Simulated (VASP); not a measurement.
# CmSb (R-3m) in VASP: single point with PBEsol

Aim: the single point of CmSb with PBEsol.

All numbers are computed with VASP 6.6.1; they aren't measurements. Logs are shortened: lines on timing, memory, paths and dates and some standing lists are left out, and cuts for length are marked.

**1. The cell of the first run**

It takes space group R-3m (No. 166, trigonal). The conventional cell has a = 4.378 Å, b = 4.378 Å, c = 10.764 Å, α = 90.00°, β = 90.00°, γ = 120.00°. Cm (site symmetry -3m) has 6 Sb at 3.10 Å within 4.1 Å. Sb (site symmetry -3m) has 6 Cm at 3.10 Å within 4.1 Å.

**2. Single point, PBEsol, collinear spin**

POSCAR reads:

```
CmSb
1.0
    2.1891269861      1.2638930547      3.5879393820
   -2.1891269861      1.2638930547      3.5879393820
    0.0000000000     -2.5277861094      3.5879393820
Cm Sb
1 1
Direct
    0.5000000000      0.5000000000      0.5000000000
    0.0000000000      0.0000000000      0.0000000000
```

INCAR.step1 reads:

```
PREC = Accurate
ENCUT = 520
EDIFF = 1E-6
ISMEAR = 0
SIGMA = 0.05
LREAL = F
LASPH = T
NELM = 150
ALGO = Normal
ISIF = 2
LWAVE = F
LCHARG = T
ISPIN = 2
MAGMOM = 7.42 0
LMAXMIX = 6
GGA = PS
NBANDS = 22
```

KPOINTS.step1 reads:

```
regular mesh
0
Gamma
  8 8 8
```

INCAR.step2 reads:

```
PREC = Accurate
ENCUT = 520
EDIFF = 1E-6
ISMEAR = -5
SIGMA = 0.05
LREAL = F
LASPH = T
NELM = 150
ALGO = Normal
ISIF = 2
LWAVE = F
LCHARG = F
ISPIN = 2
MAGMOM = 7.42 0
LORBIT = 11
LMAXMIX = 6
GGA = PS
NEDOS = 1001
ICHARG = 11
```

KPOINTS.step2 reads:

```
regular mesh
0
Gamma
  12 12 12
```

Potentials or basis: VASP PAW PBE potentials, release 64 (Cm, Sb).

Run with:

```bash
$ cat potpaw_PBE.64/Cm/POTCAR potpaw_PBE.64/Sb/POTCAR > POTCAR
$ cp INCAR.step1 INCAR
$ cp KPOINTS.step1 KPOINTS
$ mpirun -np 1 vasp_std > vasp.out
$ cp INCAR.step2 INCAR
$ cp KPOINTS.step2 KPOINTS
$ mpirun -np 1 vasp_std > vasp.out
```

OUTCAR:

```text
PREC = Accurate
   ENCUT = 520
   EDIFF = 1E-6
   ISMEAR = -5
   LREAL = F
   LASPH = T
   NELM = 150
   ISIF = 2
   ISPIN = 2
   LORBIT = 11
   GGA = PS
   ICHARG = 11

 ion  position               nearest neighbor table
   1  0.500  0.500  0.500-   2 3.10   2 3.10   2 3.10   2 3.10   2 3.10   2 3.10
   2  0.000  0.000  0.000-   1 3.10   1 3.10   1 3.10   1 3.10   1 3.10   1 3.10

  LATTYP: Found a trigonal (rhomboedric) cell.
 ALAT       =     4.3889647554
 COS(alpha) =     0.5024374117

  Lattice vectors:

 A1 = (   2.1891269861,   1.2638930547,   3.5879393820)
 A2 = (  -2.1891269861,   1.2638930547,   3.5879393820)
 A3 = (   0.0000000000,  -2.5277861094,   3.5879393820)

Analysis of symmetry for initial positions (statically):
=====================================================================
 Subroutine PRICEL returns:
 Original cell was already a primitive cell.

 Routine SETGRP: Setting up the symmetry group for a
 trigonal (rhombohedral) supercell.

 Subroutine GETGRP returns: Found 12 space group operations
 (whereof 12 operations were pure point group operations)
 out of a pool of 12 trial point group operations.

The static configuration has the point symmetry D_3d.

Analysis of symmetry for dynamics (positions and initial velocities):
=====================================================================
 Subroutine PRICEL returns:
 Original cell was already a primitive cell.

 Routine SETGRP: Setting up the symmetry group for a
 trigonal (rhombohedral) supercell.

 Subroutine GETGRP returns: Found 12 space group operations
 (whereof 12 operations were pure point group operations)
 out of a pool of 12 trial point group operations.

The dynamic configuration has the point symmetry D_3d.

Analysis of structural, dynamic, and magnetic symmetry:
=====================================================================
 Subroutine PRICEL returns:
 Original cell was already a primitive cell.

 Routine SETGRP: Setting up the symmetry group for a
 trigonal (rhombohedral) supercell.

 Subroutine GETGRP returns: Found 12 space group operations
 (whereof 12 operations were pure point group operations)
 out of a pool of 12 trial point group operations.

The overall configuration has the point symmetry D_3d.

 Subroutine INISYM returns: Found 12 space group operations
 (whereof 12 operations are pure point group operations),
 and found     1 'primitive' translations

----------------------------------------------------------------------------------------

                                     Primitive cell

  volume of cell :      59.5631

  direct lattice vectors                    reciprocal lattice vectors
     2.189126986  1.263893055  3.587939382     0.228401551  0.131867697  0.092903836
    -2.189126986  1.263893055  3.587939382    -0.228401551  0.131867697  0.092903836
     0.000000000 -2.527786109  3.587939382     0.000000000 -0.263735394  0.092903836

  length of vectors
     4.388964755  4.388964755  4.388964755     0.279620244  0.279620244  0.279620244

  position of ions in fractional coordinates (direct lattice)
     0.500000000  0.500000000  0.500000000
     0.000000000  0.000000000  0.000000000

  ion indices of the primitive-cell ions
   primitive index   ion index
                 1           1
                 2           2

----------------------------------------------------------------------------------------

 KPOINTS: regular mesh

Automatic generation of k-mesh.
 Grid dimensions read from file:
 generate k-points for:   12   12   12

 Generating k-lattice:

  Cartesian coordinates                     Fractional coordinates (reciprocal lattice)
     0.019033463  0.010988975  0.007741986     0.083333333  0.000000000  0.000000000
    -0.019033463  0.010988975  0.007741986     0.000000000  0.083333333  0.000000000
     0.000000000 -0.021977950  0.007741986     0.000000000  0.000000000  0.083333333

  Length of vectors
     0.023301687  0.023301687  0.023301687

  Shift w.r.t. Gamma in fractional coordinates (k-lattice)
     0.000000000  0.000000000  0.000000000

 TETIRR: Found    864 inequivalent tetrahedra from    10368

 Subroutine IBZKPT returns following result:
 ===========================================

 Found    189 irreducible k-points:

 Following reciprocal coordinates:
            Coordinates               Weight
  0.000000  0.000000  0.000000      1.000000
  0.083333  0.000000  0.000000      6.000000
  0.166667  0.000000  0.000000      6.000000
  0.250000  0.000000  0.000000      6.000000
  0.333333  0.000000  0.000000      6.000000
  0.416667  0.000000 -0.000000      6.000000
[... 16 lines left out ...]
  0.500000  0.166667  0.000000     12.000000
 -0.416667  0.166667  0.000000     12.000000
 [... further k-points ...]
   k-points           NKPTS =    189   k-points in BZ     NKDIM =    189   number of bands    NBANDS=     19
   number of dos      NEDOS =   1001   number of ions     NIONS =      2
   total plane-waves  NPLWV =  46656
   dimension x,y,z NGX =    36 NGY =   36 NGZ =   36
   dimension x,y,z NGXF=    72 NGYF=   72 NGZF=   72
   ions per type =               1   1
   NGX,Y,Z   is equivalent  to a cutoff of  13.64, 13.64, 13.64 a.u.
   NGXF,Y,Z  is equivalent  to a cutoff of  27.27, 27.27, 27.27 a.u.
 SYSTEM =  unknown system
   PREC   = accura    normal or accurate (medium, high low for compatibility)
   ISTART =      0    job   : 0-new  1-cont  2-samecut
   ICHARG =     11    charge: 1-file 2-atom 10-const
   ISPIN  =      2    spin polarized calculation?
   LNONCOLLINEAR =      F non collinear calculations
   LSORBIT =      F    spin-orbit coupling
   LASPH  =      T    aspherical Exc in radial PAW
   ENCUT  =  520.0 eV  38.22 Ry    6.18 a.u.   8.16  8.16  8.16*2*pi/ulx,y,z
   NELM   =    150;   NELMIN=  2; NELMDL=  0     # of ELM steps
   EDIFF  = 0.1E-05   stopping-criterion for ELM
   LREAL  =      F    real-space projection
   EDIFFG = 0.1E-04   stopping-criterion for IOM
   NSW    =      0    number of steps for IOM
   IBRION =     -1    ionic relax: 0-MD 1-quasi-New 2-CG
   NFREE  =      0    steps in history (QN), initial steepest desc. (CG)
   ISIF   =      2    stress and relaxation
   ISYM   =      2    0-nonsym 1-usesym 2-fastsym
   POTIM  = 0.5000    time-step for ionic-motion
   TEBEG  =    0.0;   TEEND  =   0.0 temperature during run
   PSTRESS=    0.0 pullay stress
   NELECT =      23.0000    total number of electrons
   NUPDOWN=      -1.0000    fix difference up-down
   EMIN   =  10.00;   EMAX   =-10.00  energy-range for DOS
   EFERMI =   0.00;   METHOD = LEGACY
   ISMEAR =    -5;   SIGMA  =   0.05  broadening in eV -4-tet -1-fermi 0-gaus
   EFERMI_NEDOS =   21; number of points for ismear=-14 and -15
   IALGO  =     38    algorithm
   IMIX   =      4    mixing-type and parameters
     AMIX     =   0.40;   BMIX     =  1.00
     AMIX_MAG =   1.60;   BMIX_MAG =  1.00
  volume/ion in A,a.u.               =      29.78       200.98
  Fermi-wavevector in a.u.,A,eV,Ry     =   1.192134  2.252806 19.336360  1.421182
  Thomas-Fermi vector in A             =   2.328179
   LORBIT       =     11    0 simple, 1 ext, 2 COOP (PROOUT), +10 PAW based schemes
   GGA     = PS    functional components
   LHFCALC =     F    Hartree Fock is set to
   AEXX    =    0.0000 exact exchange contribution
   IVDW    =     0    specifies the selected vdW correction
   LEPSILON=     F    determine dielectric tensor
   LRPA    =     F    only Hartree local field effects (RPA)
 spin polarized calculation
 Fermi weights with tetrahedron method with Bloechl corrections
  energy-cutoff  :      520.00
  volume of cell :       59.56
 maximum number of plane-waves:      1639
 NGX is ok and might be reduce to    36

 number of electron      23.0000000 magnetization       6.9650594

 Free energy of the ion-electron system (eV)
  ---------------------------------------------------
  ext. energy  EPLUGINS =         0.00000000
  ---------------------------------------------------
  free energy    TOTEN  =       -24.56289802 eV

  energy without entropy =      -24.56289802  energy(sigma->0) =      -24.56289802

 E-fermi :   8.1429     XC(G=0): -10.4349

 val. band max:        8.2105783271   @ k =   0.0833   0.0000   0.0000
 cond. band min:       7.9593877806   @ k =   0.2500   0.2500   0.0000
 fundamental gap:     -0.2511905465
 Fermi energy:         8.1429034855

 spin component 1

 k-point     1 :       0.0000    0.0000    0.0000
  band No.  band energies     occupation
      1     -43.9490      1.00000
      2     -13.7190      1.00000
      3     -13.7171      1.00000
      4     -13.7171      1.00000
      5      -2.0501      1.00000
      6       5.0543      1.00000
[... 11 lines left out ...]
     18       9.5075      0.00000
     19       9.7737      0.00000
[... 485 lines left out ...]
 k-point    24 :      -0.4167    0.1667    0.0000
  band No.  band energies     occupation
      1     -43.9460      1.00000
      2     -13.8950      1.00000
      3     -13.7635      1.00000
      4     -13.7350      1.00000
      5      -0.2649      1.00000
      6       3.7698      1.00000
[... 11 lines left out ...]
     18      11.0484      0.00000
     19      13.1100      0.00000

 [... further k-points ...]

 spin component 2

 k-point     1 :       0.0000    0.0000    0.0000
  band No.  band energies     occupation
      1     -40.3086      1.00000
      2     -11.0622      1.00000
      3     -11.0596      1.00000
      4     -11.0596      1.00000
      5      -1.9455      1.00000
      6       7.6443      1.00000
[... 11 lines left out ...]
     18      10.7741      0.00000
     19      10.7827      0.00000
[... 485 lines left out ...]
 k-point    24 :      -0.4167    0.1667    0.0000
  band No.  band energies     occupation
      1     -40.3044      1.00000
      2     -11.3241      1.00000
      3     -11.1240      1.00000
      4     -11.0826      1.00000
      5      -0.1577      1.00000
      6       4.1473      1.00000
[... 11 lines left out ...]
     18      12.2677      0.00000
     19      13.9911      0.00000

 [... further k-points ...]

------------------------ aborting loop because EDIFF is reached ----------------------------------------

  FORCE on cell =-STRESS in cart. coord.  units (eV):
  Direction    XX          YY          ZZ          XY          YZ          ZX
  --------------------------------------------------------------------------------------
  -------------------------------------------------------------------------------------
  Total       -0.1599710     -0.1599710     -0.1931618     -0.0000000      0.0000000      0.0000000
  in kB       -4.3030294     -4.3030294     -5.1958208     -0.0000000      0.0000000      0.0000000
  external PRESSURE =      -4.6006266 kB  Pullay stress =       0.0000000 kB

 VOLUME and BASIS-vectors are now :
 -----------------------------------------------------------------------------
  energy-cutoff  :      520.00
  volume of cell :       59.56
      direct lattice vectors                 reciprocal lattice vectors
     2.189126986  1.263893055  3.587939382     0.228401551  0.131867697  0.092903836
    -2.189126986  1.263893055  3.587939382    -0.228401551  0.131867697  0.092903836
     0.000000000 -2.527786109  3.587939382     0.000000000 -0.263735394  0.092903836

 POSITION                                       TOTAL-FORCE (eV/Angst)
 -----------------------------------------------------------------------------------
      0.00000      0.00000      5.38191         0.000000     -0.000000      0.000000
      0.00000      0.00000      0.00000        -0.000000      0.000000     -0.000000
 -----------------------------------------------------------------------------------
    total drift:                               -0.000000     -0.000000      0.000000

  FREE ENERGIE OF THE ION-ELECTRON SYSTEM (eV)
  ---------------------------------------------------
  free  energy   TOTEN  =       -24.5628980187 eV

  energy  without entropy=      -24.5628980187  energy(sigma->0) =      -24.56289802

 total charge

# of ion       s       p       d       f       tot
--------------------------------------------------
    1        2.158   6.221   0.748   6.992  16.120
    2        1.123   1.438   0.019   0.000   2.579
--------------------------------------------------
tot          3.281   7.658   0.767   6.992  18.699

 magnetization (x)

# of ion       s       p       d       f       tot
--------------------------------------------------
    1        0.020  -0.106   0.161   6.657   6.732
    2       -0.012  -0.074   0.008   0.000  -0.079
--------------------------------------------------
tot          0.008  -0.180   0.169   6.657   6.653
```

Wall time 16 min (1 thread of Intel Xeon Platinum 8259CL at 2.50GHz (Skylake/Cascade Lake), shared host); peak memory 0.55 GiB.

Results:

```
Net moment                                            : 6.97 μB per cell
Site moments                                          : Cm +6.73; Sb -0.08 μB
Valence electrons inside the program's atomic spheres : Cm 16.12; Sb 2.58
```

Caveat: the magnetic or orbital state may not be the lowest; the PAW data sets were made with another functional, which shifts forces and pressure a little; spin-orbit coupling is left out, which moves the levels of the heavy elements.
